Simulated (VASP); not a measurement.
# Al2Cu (P2/m) in VASP: further runs

Al2Cu is run at these levels: PBEsol; tasks: single point.

Everything below comes from runs of VASP 6.6.1. Logs are shortened: lines on timing, memory, paths and dates and some standing lists are left out, and cuts for length are marked.

## (1) The cell of the first run

It takes space group P2/m (No. 10, monoclinic). Conventional cell: a = 2.846 Å, b = 4.084 Å, c = 4.084 Å, α = 90.00°, β = 90.29°, γ = 90.00°. Al (site symmetry 2/m) has 4 Cu at 2.48 to 2.49 Å and 6 Al at 2.85 to 2.89 Å within 3.3 Å. Within 3.3 Å of Al (site symmetry 2/m) lie 4 Cu at 2.49 Å and 6 Al at 2.85 to 2.89 Å. Cu (site symmetry 2/m) has 8 Al at 2.48 to 2.49 Å and 2 Cu at 2.85 Å within 3.3 Å.

## (2) Single point, PBEsol (strain +0.0050 x Voigt [0, 0, 0, 0, 1, 0])

INCAR

```
  PREC = Accurate
  ENCUT = 520
  EDIFF = 1E-6
  ISMEAR = 0
  SIGMA = 0.15
  LREAL = F
  LASPH = T
  NELM = 60
  ALGO = Fast
  ISIF = 2
  LWAVE = F
  LCHARG = T
  GGA = PS
  LELF = T
  LVHAR = T
  NBANDS = 16
```

KPOINTS

```
Automatic mesh
0
Gamma
  12 12 16
```

POSCAR

```
Al2Cu
1.0
    4.0841721988      0.0000000000      0.0102104305
    0.0000000000      4.0841721988      0.0000000000
    0.0071159869      0.0000000000      2.8463947459
Al Cu
2 1
Direct
    0.5000000000      0.0000000000      0.5000000000
    0.0000000000      0.5000000000      0.5000000000
    0.0000000000      0.0000000000      0.0000000000
```

Potentials or basis: VASP PAW PBE potentials, release 64 (Al, Cu).

Started as:

```console
$ cat potpaw_PBE.64/Al/POTCAR potpaw_PBE.64/Cu/POTCAR > POTCAR
$ mpirun -np 1 vasp_std > vasp.out
```

OUTCAR:

```text
PREC = Accurate
   ENCUT = 520
   EDIFF = 1E-6
   ISMEAR = 0
   LREAL = F
   LASPH = T
   NELM = 60
   ISIF = 2
   GGA = PS

 ion  position               nearest neighbor table
   1  0.500  0.000  0.500-   3 2.48   3 2.48   3 2.49   3 2.49   2 2.89   2 2.89   2 2.89   2 2.89

   2  0.000  0.500  0.500-   3 2.49   3 2.49   3 2.49   3 2.49   1 2.89   1 2.89   1 2.89   1 2.89

   3  0.000  0.000  0.000-   1 2.48   1 2.48   2 2.49   2 2.49   2 2.49   2 2.49   1 2.49   1 2.49

  LATTYP: Found a simple monoclinic cell.
 ALAT       =     2.8464036409
 B/A-ratio  =     1.4348534903
 C/A-ratio  =     1.4348579742
 COS(beta)  =    -0.0049999688

  Lattice vectors:

 A1 = (   0.0071159869,   0.0000000000,   2.8463947459)
 A2 = (   0.0000000000,   4.0841721988,   0.0000000000)
 A3 = (  -4.0841721988,   0.0000000000,  -0.0102104305)

Analysis of symmetry for initial positions (statically):
=====================================================================
 Subroutine PRICEL returns:
 Original cell was already a primitive cell.

 Routine SETGRP: Setting up the symmetry group for a
 simple monoclinic supercell.

 Subroutine GETGRP returns: Found  4 space group operations
 (whereof  4 operations were pure point group operations)
 out of a pool of  4 trial point group operations.

The static configuration has the point symmetry C_2h.

Analysis of symmetry for dynamics (positions and initial velocities):
=====================================================================
 Subroutine PRICEL returns:
 Original cell was already a primitive cell.

 Routine SETGRP: Setting up the symmetry group for a
 simple monoclinic supercell.

 Subroutine GETGRP returns: Found  4 space group operations
 (whereof  4 operations were pure point group operations)
 out of a pool of  4 trial point group operations.

The dynamic configuration has the point symmetry C_2h.

 Subroutine INISYM returns: Found  4 space group operations
 (whereof  4 operations are pure point group operations),
 and found     1 'primitive' translations

----------------------------------------------------------------------------------------

                                     Primitive cell

  volume of cell :      47.4789

  direct lattice vectors                    reciprocal lattice vectors
     4.084172199  0.000000000  0.010210430     0.244849189  0.000000000 -0.000612123
     0.000000000  4.084172199  0.000000000     0.000000000  0.244847659  0.000000000
     0.007115987  0.000000000  2.846394746    -0.000878310  0.000000000  0.351323811

  length of vectors
     4.084184962  4.084172199  2.846403641     0.244849954  0.244847659  0.351324909

  position of ions in fractional coordinates (direct lattice)
     0.500000000  0.000000000  0.500000000
     0.000000000  0.500000000  0.500000000
     0.000000000  0.000000000  0.000000000

  ion indices of the primitive-cell ions
   primitive index   ion index
                 1           1
                 2           2
                 3           3

----------------------------------------------------------------------------------------

 KPOINTS: Automatic mesh

Automatic generation of k-mesh.
 Grid dimensions read from file:
 generate k-points for:   12   12   16

 Generating k-lattice:

  Cartesian coordinates                     Fractional coordinates (reciprocal lattice)
     0.020404099  0.000000000 -0.000051010     0.083333333  0.000000000  0.000000000
     0.000000000  0.020403972  0.000000000     0.000000000  0.083333333  0.000000000
    -0.000054894  0.000000000  0.021957738    -0.000000000  0.000000000  0.062500000

  Length of vectors
     0.020404163  0.020403972  0.021957807

  Shift w.r.t. Gamma in fractional coordinates (k-lattice)
     0.000000000  0.000000000  0.000000000

 Subroutine IBZKPT returns following result:
 ===========================================

 Found    686 irreducible k-points:

 Following reciprocal coordinates:
            Coordinates               Weight
  0.000000  0.000000  0.000000      1.000000
  0.083333  0.000000  0.000000      2.000000
  0.166667  0.000000 -0.000000      2.000000
  0.250000  0.000000  0.000000      2.000000
  0.333333  0.000000  0.000000      2.000000
  0.416667  0.000000  0.000000      2.000000
[... 16 lines left out ...]
  0.083333  0.250000  0.000000      4.000000
  0.166667  0.250000 -0.000000      4.000000
 [... further k-points ...]
   k-points           NKPTS =    686   k-points in BZ     NKDIM =    686   number of bands    NBANDS=     16
   number of dos      NEDOS =    301   number of ions     NIONS =      3
   total plane-waves  NPLWV =  21600
   dimension x,y,z NGX =    30 NGY =   30 NGZ =   24
   dimension x,y,z NGXF=    60 NGYF=   60 NGZF=   48
   ions per type =               2   1
   NGX,Y,Z   is equivalent  to a cutoff of  12.21, 12.21, 14.02 a.u.
   NGXF,Y,Z  is equivalent  to a cutoff of  24.42, 24.42, 28.03 a.u.
 SYSTEM =  unknown system
   PREC   = accura    normal or accurate (medium, high low for compatibility)
   ISTART =      0    job   : 0-new  1-cont  2-samecut
   ICHARG =      2    charge: 1-file 2-atom 10-const
   ISPIN  =      1    spin polarized calculation?
   LNONCOLLINEAR =      F non collinear calculations
   LSORBIT =      F    spin-orbit coupling
   LASPH  =      T    aspherical Exc in radial PAW
   ENCUT  =  520.0 eV  38.22 Ry    6.18 a.u.   7.59  7.59  5.29*2*pi/ulx,y,z
   NELM   =     60;   NELMIN=  2; NELMDL= -5     # of ELM steps
   EDIFF  = 0.1E-05   stopping-criterion for ELM
   LREAL  =      F    real-space projection
   EDIFFG = 0.1E-04   stopping-criterion for IOM
   NSW    =      0    number of steps for IOM
   IBRION =     -1    ionic relax: 0-MD 1-quasi-New 2-CG
   NFREE  =      0    steps in history (QN), initial steepest desc. (CG)
   ISIF   =      2    stress and relaxation
   ISYM   =      2    0-nonsym 1-usesym 2-fastsym
   POTIM  = 0.5000    time-step for ionic-motion
   TEBEG  =    0.0;   TEEND  =   0.0 temperature during run
   PSTRESS=    0.0 pullay stress
   NELECT =      17.0000    total number of electrons
   NUPDOWN=      -1.0000    fix difference up-down
   EMIN   =  10.00;   EMAX   =-10.00  energy-range for DOS
   EFERMI =   0.00;   METHOD = LEGACY
   ISMEAR =     0;   SIGMA  =   0.15  broadening in eV -4-tet -1-fermi 0-gaus
   EFERMI_NEDOS =   21; number of points for ismear=-14 and -15
   IALGO  =     68    algorithm
   IMIX   =      4    mixing-type and parameters
     AMIX     =   0.40;   BMIX     =  1.00
     AMIX_MAG =   1.60;   BMIX_MAG =  1.00
  volume/ion in A,a.u.               =      15.83       106.80
  Fermi-wavevector in a.u.,A,eV,Ry     =   1.162495  2.196796 18.386830  1.351394
  Thomas-Fermi vector in A             =   2.299055
   LORBIT       =      0    0 simple, 1 ext, 2 COOP (PROOUT), +10 PAW based schemes
   GGA     = PS    functional components
   LHFCALC =     F    Hartree Fock is set to
   AEXX    =    0.0000 exact exchange contribution
   IVDW    =     0    specifies the selected vdW correction
   LEPSILON=     F    determine dielectric tensor
   LRPA    =     F    only Hartree local field effects (RPA)
 non-spin polarized calculation
 RMM-DIIS sequential band-by-band and
 Gauss-broadening in eV      SIGMA  =   0.15
  energy-cutoff  :      520.00
  volume of cell :       47.48
 maximum number of plane-waves:      1296
   NGX = 15   NGY = 15   NGZ = 11

 number of electron      16.9999981 magnetization

 Free energy of the ion-electron system (eV)
  ---------------------------------------------------
  ext. energy  EPLUGINS =         0.00000000
  ---------------------------------------------------
  free energy    TOTEN  =       -12.57211540 eV

  energy without entropy =      -12.56309607  energy(sigma->0) =      -12.56760574

 E-fermi :   7.3022     XC(G=0): -10.5932

 val. band max:        7.3016567019   @ k =  -0.3333   0.0000   0.2500
 cond. band min:       7.3261024237   @ k =  -0.2500   0.5000   0.3750
 fundamental gap:      0.0244457218
 Fermi energy:         7.3022249528

 k-point     1 :       0.0000    0.0000    0.0000
  band No.  band energies     occupation
      1      -3.3752      2.00000
      2       1.7824      2.00000
      3       2.2886      2.00000
      4       2.9777      2.00000
      5       3.1979      2.00000
      6       3.1979      2.00000
[... 8 lines left out ...]
     15      14.5547      0.00000
     16      20.1663      0.00000

 k-point     2 :       0.0833    0.0000    0.0000
  band No.  band energies     occupation
      1      -3.3161      2.00000
      2       1.7512      2.00000
      3       2.2745      2.00000
      4       2.9589      2.00000
      5       3.1959      2.00000
      6       3.1983      2.00000
[... 8 lines left out ...]
     15      15.3642      0.00000
     16      19.9338      0.00000

 k-point     3 :       0.1667    0.0000   -0.0000
  band No.  band energies     occupation
      1      -3.1404      2.00000
      2       1.5989      2.00000
      3       2.2380      2.00000
      4       2.9119      2.00000
      5       3.1904      2.00000
      6       3.1991      2.00000
[... 8 lines left out ...]
     15      16.7997      0.00000
     16      19.3216      0.00000

 k-point     4 :       0.2500    0.0000    0.0000
  band No.  band energies     occupation
      1      -2.8542      2.00000
      2       1.1822      2.00000
      3       2.2104      2.00000
      4       2.8551      2.00000
      5       3.1812      2.00000
      6       3.1979      2.00000
[... 8 lines left out ...]
     15      18.3591      0.00000
     16      18.5605      0.00000
[... 324 lines left out ...]
 k-point    22 :       0.0000    0.2500    0.0000
  band No.  band energies     occupation
      1      -2.8543      2.00000
      2       1.1821      2.00000
      3       2.2104      2.00000
      4       2.8551      2.00000
      5       3.1832      2.00000
      6       3.1957      2.00000
[... 8 lines left out ...]
     15      18.3590      0.00000
     16      18.5632      0.00000

 k-point    23 :       0.0833    0.2500    0.0000
  band No.  band energies     occupation
      1      -2.7948      2.00000
      2       1.2131      2.00000
      3       2.1790      2.00000
      4       2.8176      2.00000
      5       3.1835      2.00000
      6       3.1983      2.00000
[... 8 lines left out ...]
     15      18.3098      0.00000
     16      18.5935      0.00000

 k-point    24 :       0.1667    0.2500   -0.0000
  band No.  band energies     occupation
      1      -2.6182      2.00000
      2       1.2913      2.00000
      3       2.0564      2.00000
      4       2.7352      2.00000
      5       3.1846      2.00000
      6       3.1931      2.00000
[... 8 lines left out ...]
     15      18.3484      0.00000
     16      18.6582      0.00000

 [... further k-points ...]

------------------------ aborting loop because EDIFF is reached ----------------------------------------

  FORCE on cell =-STRESS in cart. coord.  units (eV):
  Direction    XX          YY          ZZ          XY          YZ          ZX
  --------------------------------------------------------------------------------------
  -------------------------------------------------------------------------------------
  Total        0.0796000      0.0784782     -0.1372487      0.0000000      0.0000000     -0.0908291
  in kB        2.6861065      2.6482520     -4.6314640      0.0000000      0.0000000     -3.0650310
  external PRESSURE =       0.2342982 kB  Pullay stress =       0.0000000 kB

 VOLUME and BASIS-vectors are now :
 -----------------------------------------------------------------------------
  energy-cutoff  :      520.00
  volume of cell :       47.48
      direct lattice vectors                 reciprocal lattice vectors
     4.084172199  0.000000000  0.010210430     0.244849189  0.000000000 -0.000612123
     0.000000000  4.084172199  0.000000000     0.000000000  0.244847659  0.000000000
     0.007115987  0.000000000  2.846394746    -0.000878310  0.000000000  0.351323811

 POSITION                                       TOTAL-FORCE (eV/Angst)
 -----------------------------------------------------------------------------------
      2.04564      0.00000      1.42830         0.000000      0.000000      0.000000
      0.00356      2.04209      1.42320         0.000000      0.000000      0.000000
      0.00000      0.00000      0.00000        -0.000000      0.000000      0.000000
 -----------------------------------------------------------------------------------
    total drift:                                0.000000      0.000000      0.000000

  FREE ENERGIE OF THE ION-ELECTRON SYSTEM (eV)
  ---------------------------------------------------
  free  energy   TOTEN  =       -12.5721153985 eV

  energy  without entropy=      -12.5630960742  energy(sigma->0) =      -12.56760574
```

Run time: 6.1 min. Hardware: 1 thread of Intel Xeon Platinum 8488C (Sapphire Rapids), shared host; peak memory 0.57 GiB.

Results:

| Quantity | Value |
| --- | --- |
| Free energy | -12.5721 eV |
| Pressure | 0.0 GPa |
| Band gap on the k mesh | zero (an odd number of electrons rules out a gap without spin polarisation) |

Stress tensor (GPa, compression positive):
```
 0.27  0.00 -0.31
 0.00  0.26  0.00
-0.31  0.00 -0.46
```

Caveat: the cell differs from its parent crystal (strain +0.0050 x Voigt [0, 0, 0, 0, 1, 0]); the PAW data sets were made with another functional, which shifts forces and pressure a little.

## (3) Single point, PBEsol (strain +0.0175 x Voigt [0, 0, 0, 0, 1, 0])

INCAR

```
SYSTEM = Al2Cu
  ALGO = Fast
  EDIFF = 1E-6
  ENCUT = 520
  GGA = PS
  ISIF = 2
  ISMEAR = 0
  LASPH = .True.
  LCHARG = .False.
  LREAL = .False.
  LWAVE = .False.
  NBANDS = 16
  NELM = 60
  PREC = Accurate
  SIGMA = 0.15
```

KPOINTS

```
k-points
0
Gamma
  12 12 16
  0 0 0
```

POSCAR

```
Al2Cu
1.0
    4.0841721988      0.0000000000      0.0357365067
    0.0000000000      4.0841721988      0.0000000000
    0.0249059540      0.0000000000      2.8463947459
Al Cu
2 1
Direct
    0.5000000000      0.0000000000      0.5000000000
    0.0000000000      0.5000000000      0.5000000000
    0.0000000000      0.0000000000      0.0000000000
```

Potentials or basis: VASP PAW PBE potentials, release 64 (Al, Cu).

Started as:

```console
$ cat potpaw_PBE.64/Al/POTCAR potpaw_PBE.64/Cu/POTCAR > POTCAR
$ mpirun -np 1 vasp_std > vasp.out
```

Run time: 6.8 min. Hardware: 1 thread of Intel Xeon Platinum 8488C (Sapphire Rapids), shared host; peak memory 0.57 GiB.

Results (log left out):

| Quantity | Value |
| --- | --- |
| Free energy | -12.5696 eV |
| Pressure | 0.1 GPa |
| Band gap on the k mesh | zero (an odd number of electrons rules out a gap without spin polarisation) |

Stress tensor (GPa, compression positive):
```
 0.32  0.00 -1.07
 0.00  0.27  0.00
-1.07  0.00 -0.43
```

Levels at points of the mesh, in eV from the Fermi level:
```
           k point  band 5  band 6  band 7  band 8  band 9  band 10  band 11  band 12  band 13  band 14
(0.00, 0.00, 0.00)   -4.11   -4.10   -2.45   -2.45   -0.06     0.85     6.18     6.20     6.36     7.07
(0.50, 0.00, 0.00)   -4.41   -4.13   -4.10   -1.13    1.57     1.71     1.93     7.71     8.40     9.37
(0.00, 0.50, 0.00)   -4.40   -4.13   -4.10   -1.13    1.57     1.72     1.94     7.74     8.38     9.42
(0.50, 0.50, 0.00)   -4.45   -4.29   -4.13   -4.13   -2.46     8.58     8.60     9.65     9.99    10.20
(0.00, 0.00, 0.50)   -4.85   -4.13   -3.00    2.46    2.66     2.68     2.73     2.74     3.20     3.94
(0.50, 0.00, 0.50)   -4.22   -4.20   -3.10   -2.46   -1.62     3.73     4.04     4.50     5.12     6.06
(0.00, 0.50, 0.50)   -4.22   -4.20   -3.11   -2.45   -1.63     3.76     3.96     4.47     5.16     6.11
(0.50, 0.50, 0.50)   -3.98   -3.50   -2.30   -2.29   -0.83    -0.81     0.06     0.09     2.38    11.80
```

Caveat: the cell differs from its parent crystal (strain +0.0175 x Voigt [0, 0, 0, 0, 1, 0]); the PAW data sets were made with another functional, which shifts forces and pressure a little.

## (4) Single point, PBEsol (strain +0.0125 x Voigt [0, 0, 0, 0, 1, 0])

INCAR

```
SYSTEM = Al2Cu
PREC = Accurate ; ENCUT = 520
EDIFF = 1E-6 ; ISMEAR = 0
SIGMA = 0.15 ; LREAL = .FALSE.
LASPH = .TRUE. ; NELM = 80
ALGO = Fast ; ISIF = 2
LWAVE = .FALSE. ; LCHARG = .FALSE.
GGA = PS ; NBANDS = 16
```

KPOINTS

```
regular mesh
0
G
  12 12 16
  0 0 0
```

POSCAR

```
Al2Cu
1.0
    4.0841721988      0.0000000000      0.0255260762
    0.0000000000      4.0841721988      0.0000000000
    0.0177899672      0.0000000000      2.8463947459
Al Cu
2 1
Direct
    0.5000000000      0.0000000000      0.5000000000
    0.0000000000      0.5000000000      0.5000000000
    0.0000000000      0.0000000000      0.0000000000
```

Started as:

```console
$ cat potpaw_PBE.64/Al/POTCAR potpaw_PBE.64/Cu/POTCAR > POTCAR
$ mpirun -np 1 vasp_std > vasp.out
```

Wall time 5.4 min (1 thread of Intel Xeon Platinum 8488C (Sapphire Rapids), shared host); peak memory 0.57 GiB.

The run converged. Its results:

```yaml
Free_energy: -12.5709 eV
Pressure: 0.1 GPa
Band_gap_on_the_k_mesh: zero (an odd number of electrons rules out a gap without spin polarisation)
```

Stress tensor (GPa, compression positive):
```
 0.32  0.00 -0.77
 0.00  0.30  0.00
-0.77  0.00 -0.42
```

Levels at points of the mesh, in eV from the Fermi level:
| k point | band 6 | band 7 | band 8 | band 9 | band 10 | band 11 | band 12 | band 13 |
| --- | --- | --- | --- | --- | --- | --- | --- | --- |
| (0.00, 0.00, 0.00) | -4.10 | -2.45 | -2.45 | -0.06 | 0.85 | 6.19 | 6.19 | 6.35 |
| (0.50, 0.00, 0.00) | -4.13 | -4.10 | -1.13 | 1.57 | 1.71 | 1.93 | 7.72 | 8.39 |
| (0.00, 0.50, 0.00) | -4.13 | -4.10 | -1.13 | 1.57 | 1.71 | 1.94 | 7.74 | 8.38 |
| (0.50, 0.50, 0.00) | -4.29 | -4.13 | -4.13 | -2.46 | 8.59 | 8.60 | 9.64 | 9.99 |
| (0.00, 0.00, 0.50) | -4.13 | -3.00 | 2.49 | 2.66 | 2.70 | 2.71 | 2.74 | 3.19 |
| (0.50, 0.00, 0.50) | -4.20 | -3.10 | -2.45 | -1.62 | 3.75 | 4.02 | 4.50 | 5.12 |
| (0.00, 0.50, 0.50) | -4.20 | -3.11 | -2.45 | -1.63 | 3.77 | 3.98 | 4.49 | 5.14 |
| (0.50, 0.50, 0.50) | -3.50 | -2.30 | -2.29 | -0.83 | -0.82 | 0.07 | 0.08 | 2.38 |

Caveat: the cell differs from its parent crystal (strain +0.0125 x Voigt [0, 0, 0, 0, 1, 0]); the PAW data sets were made with another functional, which shifts forces and pressure a little.

## (5) Summary

```tsv
cell	gap on the mesh (eV)	pressure (GPa)
a = 4.084, b = 4.084, c = 2.846 Å, angles 90.0, 89.7, 90.0°, 3 atoms	none	0.0
a = 4.084, b = 4.084, c = 2.847 Å, angles 90.0, 89.0, 90.0°, 3 atoms	none	0.1
a = 4.084, b = 4.084, c = 2.846 Å, angles 90.0, 89.3, 90.0°, 3 atoms	none	0.1
```

Alike in all rows: task single point; level PBEsol; potentials or basis VASP PAW PBE potentials, release 64 (Al, Cu); no spin polarisation; k mesh 12 × 12 × 16; cutoff (eV) 520; smearing gaussian 0.15 eV.

Caveats: the PAW data sets were made with another functional, which shifts forces and pressure a little.

Absolute energies hang on the potentials; compare differences alone.

The gap in the log of VASP goes by the Fermi energy; the results here count the filled bands.